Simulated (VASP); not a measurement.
Set up this calculation in VASP 6.6.1, as the native input.

```
Task                   : single point
Functional             : PBEsol
Dispersion             : D3(BJ)
Potentials or basis    : VASP PAW PBE potentials, release 64 (Rb_sv, Cl)
Cutoff                 : 500 eV
k mesh                 : 7 × 7 × 7
Occupations            : gaussian, width 0.01 eV
Spin                   : no spin polarisation
Dipole correction      : no
Further INCAR settings : ALGO = Normal; EDIFF = 1e-06; NBANDS = 15
```

The structure of RbCl lies in POSCAR:

```
RbCl
1.0
    0.0000000000      3.2520261836      3.2520261836
    3.2520261836      0.0000000000      3.2520261836
    3.2520261836      3.2520261836      0.0000000000
Rb Cl
1 1
Direct
    0.0000000000      0.0000000000      0.0000000000
    0.5000000000      0.5000000000      0.5000000000
```

These files were run (other wordings do the same):

INCAR

```
SYSTEM = RbCl
PREC = Accurate
ENCUT = 500
EDIFF = 1E-6
ISMEAR = 0
SIGMA = 0.01
LREAL = .FALSE.
LASPH = .TRUE.
NELM = 120
ALGO = Normal
ISIF = 2
LWAVE = .FALSE.
LCHARG = .TRUE.
GGA = PS
IVDW = 12
LELF = .TRUE.
LVHAR = .TRUE.
NBANDS = 15
GGA_COMPAT = .FALSE.
```

KPOINTS

```
regular mesh
0
G
  7 7 7
  0 0 0
```

Potentials or basis: VASP PAW PBE potentials, release 64 (Rb_sv, Cl).

Run with:

```console
$ cat potpaw_PBE.64/Rb_sv/POTCAR potpaw_PBE.64/Cl/POTCAR > POTCAR
$ mpirun -np 1 vasp_std > vasp.out
```

It gave:

```json
{
 "Pressure": "-0.6 GPa",
 "Band gap on the k mesh": "4.95 eV",
 "Dispersion energy per atom": "-0.196 eV"
}
```

Caveat: the PAW data sets were made with another functional, which shifts forces and pressure a little; an odd mesh through Γ misses points on the zone boundary, where band edges can lie.

Run time: 22 s on 1 thread of Intel Xeon 8259CL (shared host), peak memory 0.21 GiB.
